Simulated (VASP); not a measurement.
Fe: single point with PBEsol

Fe:

```
Fe
1.0
    -1.44300    1.44300    1.44300
     1.44300   -1.44300    1.44300
     1.44300    1.44300   -1.44300
Fe
1
Direct
  0.00000 0.00000 0.00000
```

- Program: VASP 6.6.1
- Task: single point
- Functional: PBEsol
- Potentials or basis: VASP PAW PBE potentials, release 64 (Fe)
- Cutoff: 600 eV
- k mesh: 14 × 14 × 14
- Occupations: fermi-dirac, width 0.1 eV
- Spin: collinear spin, zero start
- Starting moments: [0.0] μB
- Fixed moment: 0 μB

The pressure is -34.0 GPa. The net moment is 0.00 μB per cell and the valence electrons inside the program's atomic spheres are Fe 7.15.

Wall time 28 s on 1 thread of Intel Xeon 8481C, on a shared host, peak memory 0.15 GiB.

Caveat: the cell stands under tension; the PAW data sets were made with another functional, which shifts forces and pressure a little; the total moment is fixed, so each spin has its own Fermi level.
